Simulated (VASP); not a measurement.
Here is a VASP 6.6.1 calculation.

The input INCAR:

```
PREC = Accurate
ENCUT = 600
EDIFF = 1E-6
ISMEAR = 0
SIGMA = 0.05
LREAL = F
LASPH = T
NELM = 120
ALGO = Normal
ISIF = 2
LWAVE = F
LCHARG = F
GGA = PE
NBANDS = 16
GGA_COMPAT = F
```

Contents of KPOINTS:

```
regular mesh
0
Gamma
  15 15 12
```

File POSCAR:

```
WC
1.0
    2.9009900485      0.0000000000      0.0000000000
   -1.4504950242      2.5123310781      0.0000000000
    0.0000000000      0.0000000000      2.8280461283
W C
1 1
Direct
    0.0000000000      0.0000000000      0.0000000000
    0.6666666667      0.3333333333      0.5000000000
```

Potentials or basis: VASP PAW PBE potentials, release 64 (W_sv, C).

Command:

```sh
$ cat potpaw_PBE.64/W_sv/POTCAR potpaw_PBE.64/C/POTCAR > POTCAR
$ mpirun -np 1 vasp_std > vasp.out
```

**Question.** What does it give for the band gap on the k mesh?

**Answer.** Zero (bands 9 and 10 overlap by 1.23 eV).

**Question.** Estimate the pressure.

**Answer.** 9.4 GPa.

Stress tensor (GPa, compression positive):
```
9.16 0.00 0.00
0.00 9.16 0.00
0.00 0.00 9.97
```

Caveat: the cell stands under pressure; spin-orbit coupling is left out, which moves the levels of the heavy elements.

Run time: the PBE single point behind this (2 atoms in its input) took 29 s of wall time on one MPI rank of Intel Xeon (Emerald Rapids). The host was shared, so the time is rough.
